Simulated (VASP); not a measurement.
# NbP (I4_1md) in VASP: a series of runs, part 2 of 2

VASP 6.6.1. The steps go on from the part before.

## Step 3: Single point, PBE

This run uses another cell than the first one, of 15.97 Å³/atom.

The input, INCAR:

```
ALGO = Normal
EDIFF = 1E-7
ENCUT = 520
GGA = PE
ISIF = 2
ISMEAR = -1
LASPH = True
LCHARG = False
LREAL = False
LWAVE = False
NBANDS = 26
NELM = 60
PREC = Accurate
SIGMA = 0.02
```

The input, KPOINTS:

```
k-points
0
Gamma
  10 10 10
```

The input, POSCAR:

```
NbP
1.0
   -1.6691837428      1.6691837428      5.7320230935
    1.6691837428     -1.6691837428      5.7320230935
    1.6691837428      1.6691837428     -5.7320230935
Nb P
2 2
Direct
    0.7498223615      0.7498223615      0.0000000000
    0.4998223615      0.9998223615      0.5000000000
    0.3328062135      0.3328062135      0.0000000000
    0.0828062135      0.5828062135      0.5000000000
```

Potentials or basis: VASP PAW PBE potentials, release 64 (Nb_sv, P).

Run with:

```bash
$ cat potpaw_PBE.64/Nb_sv/POTCAR potpaw_PBE.64/P/POTCAR > POTCAR
$ mpirun -np 1 vasp_std > vasp.out
```

OUTCAR:

```text
EDIFF = 1E-7
   ENCUT = 520
   GGA = PE
   ISIF = 2
   ISMEAR = -1
   LASPH = True
   LREAL = False
   NELM = 60
   PREC = Accurate

 ion  position               nearest neighbor table
   1  0.750  0.750  0.000-   4 2.54   4 2.54   3 2.55   3 2.55   3 2.55   3 2.55
   2  0.500  1.000  0.500-   3 2.54   3 2.54   4 2.55   4 2.55   4 2.55   4 2.55
   3  0.333  0.333  0.000-   2 2.54   2 2.54   1 2.55   1 2.55   1 2.55   1 2.55
   4  0.083  0.583  0.500-   1 2.54   1 2.54   2 2.55   2 2.55   2 2.55   2 2.55

  LATTYP: Found a body centered tetragonal cell.
 ALAT       =     3.3383674856
 C/A-ratio  =     3.4340276307

  Lattice vectors:

 A1 = (  -1.6691837428,   1.6691837428,   5.7320230935)
 A2 = (   1.6691837428,  -1.6691837428,   5.7320230935)
 A3 = (   1.6691837428,   1.6691837428,  -5.7320230935)

Analysis of symmetry for initial positions (statically):
=====================================================================
 Subroutine PRICEL returns:
 Original cell was already a primitive cell.

[... 172 lines left out ...]

  energy without entropy =      -35.31209193  energy(sigma->0) =      -35.31258393

 E-fermi :  10.6712     XC(G=0): -12.0284

 val. band max:       10.6404395319   @ k =  -0.2000   0.3000   0.2000
 cond. band min:      10.6817472507   @ k =  -0.3000   0.5000   0.3000
 fundamental gap:      0.0413077188
 Fermi energy:        10.6712493331

 k-point     1 :       0.0000    0.0000    0.0000
  band No.  band energies     occupation
      1     -44.2595      2.00000
      2     -44.2215      2.00000
      3     -20.5290      2.00000
      4     -20.3213      2.00000
      5     -20.3213      2.00000
      6     -20.1785      2.00000
[... 685 lines left out ...]
     25      15.8627      0.00000
     26      16.2882      0.00000

 [... further k-points ...]

------------------------ aborting loop because EDIFF is reached ----------------------------------------

  FORCE on cell =-STRESS in cart. coord.  units (eV):
  Direction    XX          YY          ZZ          XY          YZ          ZX
  --------------------------------------------------------------------------------------
  -------------------------------------------------------------------------------------
  Total        0.1423537      0.1423537     -0.1135374      0.0000000      0.0000000      0.0000000
  in kB        3.5702869      3.5702869     -2.8475617      0.0000000      0.0000000      0.0000000
  external PRESSURE =       1.4310041 kB  Pullay stress =       0.0000000 kB

 VOLUME and BASIS-vectors are now :
 -----------------------------------------------------------------------------
  energy-cutoff  :      520.00
  volume of cell :       63.88
      direct lattice vectors                 reciprocal lattice vectors
    -1.669183743  1.669183743  5.732023093     0.000000000  0.299547610  0.087229237
     1.669183743 -1.669183743  5.732023093     0.299547610  0.000000000  0.087229237
     1.669183743  1.669183743 -5.732023093     0.299547610  0.299547610  0.000000000

 POSITION                                       TOTAL-FORCE (eV/Angst)
 -----------------------------------------------------------------------------------
      0.00000      0.00000      8.59600        -0.000000     -0.000000      0.016234
      1.66918      0.00000      5.72999         0.000000      0.000000      0.016234
      0.00000      0.00000      3.81531        -0.000000      0.000000     -0.016234
      1.66918      0.00000      0.94929         0.000000     -0.000000     -0.016234
 -----------------------------------------------------------------------------------
    total drift:                               -0.000000     -0.000000      0.000184

  FREE ENERGIE OF THE ION-ELECTRON SYSTEM (eV)
  ---------------------------------------------------
  free  energy   TOTEN  =       -35.3130759251 eV

  energy  without entropy=      -35.3120919312  energy(sigma->0) =      -35.31258393
```

stdout:

```text
POSCAR found type information on POSCAR NbP
 POSCAR found :  2 types and       4 ions
 scaLAPACK will be used
 LDA part: xc-table for (Slater+PW92), standard interpolation
 POSCAR, INCAR and KPOINTS ok, starting setup
 FFT: planning ... GRIDC
 FFT: planning ... GRID_SOFT
 FFT: planning ... GRID
 WAVECAR not read
 entering main loop
```

Run time: 8.7 min. Hardware: 1 thread of Oxide Virtual Turin-like, shared host; peak memory 0.36 GiB.

What came out:

```yaml
Free_energy: -35.3131 eV
Pressure: 0.1 GPa
Largest_force: 0.016 eV/Å
Band_gap_on_the_k_mesh: zero (bands 18 and 19 overlap by 0.16 eV)
```

Forces on the atoms (eV/Å):
```
Nb   0.000  0.000  0.016
Nb   0.000  0.000  0.016
P    0.000  0.000 -0.016
P    0.000  0.000 -0.016
```

Levels at points of the mesh, in eV from the Fermi level:
| k point | band 14 | band 15 | band 16 | band 17 | band 18 | band 19 | band 20 | band 21 | band 22 | band 23 |
| --- | --- | --- | --- | --- | --- | --- | --- | --- | --- | --- |
| (0.00, 0.00, 0.00) | -2.24 | -2.15 | -1.74 | -1.36 | -1.36 | 0.85 | 1.62 | 2.66 | 3.17 | 3.17 |
| (0.50, 0.00, 0.00) | -3.21 | -2.32 | -1.89 | -1.53 | -0.14 | 0.08 | 1.31 | 2.45 | 2.67 | 3.30 |
| (0.50, 0.50, 0.00) | -4.65 | -2.87 | -2.87 | -0.43 | -0.43 | 3.00 | 3.00 | 3.09 | 3.09 | 4.05 |
| (0.50, 0.50, 0.50) | -2.71 | -2.69 | -2.69 | -0.51 | -0.51 | 1.21 | 1.21 | 2.32 | 2.32 | 3.59 |

## Step 4: Single point, r2SCAN

This run uses another cell than the first one, of 15.97 Å³/atom.

POSCAR is that of step 3.

The input, INCAR.step1:

```
  PREC = Accurate
  ENCUT = 520
  ISMEAR = -1
  SIGMA = 0.02
  LREAL = F
  LASPH = T
  NELM = 100
  NBANDS = 26
  GGA = PE
  ALGO = Normal
  EDIFF = 1E-4
  LWAVE = T
  LCHARG = F
```

The input, INCAR.step2:

```
  PREC = Accurate
  ENCUT = 520
  EDIFF = 1E-6
  ISMEAR = -1
  SIGMA = 0.02
  LREAL = F
  LASPH = T
  NELM = 100
  ALGO = Normal
  ISIF = 2
  LWAVE = F
  LCHARG = F
  METAGGA = R2SCAN
  LMIXTAU = T
  NBANDS = 26
  ISTART = 1
```

The input, KPOINTS:

```
Automatic mesh
0
Gamma
  10 10 10
```

Run with:

```bash
$ cat potpaw_PBE.64/Nb_sv/POTCAR potpaw_PBE.64/P/POTCAR > POTCAR
$ cp INCAR.step1 INCAR
$ mpirun -np 1 vasp_std > vasp.out
$ cp INCAR.step2 INCAR
$ mpirun -np 1 vasp_std > vasp.out
```

Wall time 33 min (1 thread of Oxide Virtual Turin-like, shared host); peak memory 0.41 GiB.

It converged, with:

| Item | Value |
| --- | --- |
| Free energy | -72.0523 eV |
| Pressure | -0.4 GPa |
| Band gap on the k mesh | zero (bands 18 and 19 overlap by 0.13 eV) |

Levels at points of the mesh, in eV from the Fermi level:
```
           k point  band 16  band 17  band 18  band 19  band 20  band 21
(0.00, 0.00, 0.00)    -1.82    -1.49    -1.49     0.89     1.69     2.82
(0.50, 0.00, 0.00)    -2.04    -1.61    -0.18     0.09     1.40     2.62
(0.50, 0.50, 0.00)    -3.09    -0.51    -0.51     3.18     3.18     3.25
(0.50, 0.50, 0.50)    -2.78    -0.64    -0.64     1.27     1.27     2.45
```

Caveat: the PAW data sets were made with another functional, which shifts forces and pressure a little.

## Step 5: The runs side by side

| level | cell | k mesh | gap on the mesh (eV) | pressure (GPa) | largest force (eV/Å) |
| --- | --- | --- | --- | --- | --- |
| r2SCAN | a = 6.321 Å, angles 148.8, 148.8, 44.8°, 4 atoms | 8 × 8 × 8 | none | -10.4 | 0.01 |
| PBE | a = 6.199 Å, angles 148.8, 148.8, 44.8°, 4 atoms | 10 × 10 × 10 | none | 0.1 | 0.02 |
| r2SCAN | a = 6.199 Å, angles 148.8, 148.8, 44.8°, 4 atoms | 10 × 10 × 10 | none | -0.4 | - |

Alike in all rows: task single point; potentials or basis VASP PAW PBE potentials, release 64 (Nb_sv, P); no spin polarisation; cutoff (eV) 520; smearing fermi-dirac 0.02 eV.

Caveats: the PAW data sets were made with another functional, which shifts forces and pressure a little (at least some runs); the cell stands under tension (at least some runs).

Absolute energies hang on the potentials; compare differences alone.

The gap in the log of VASP goes by the Fermi energy; the results here count the filled bands.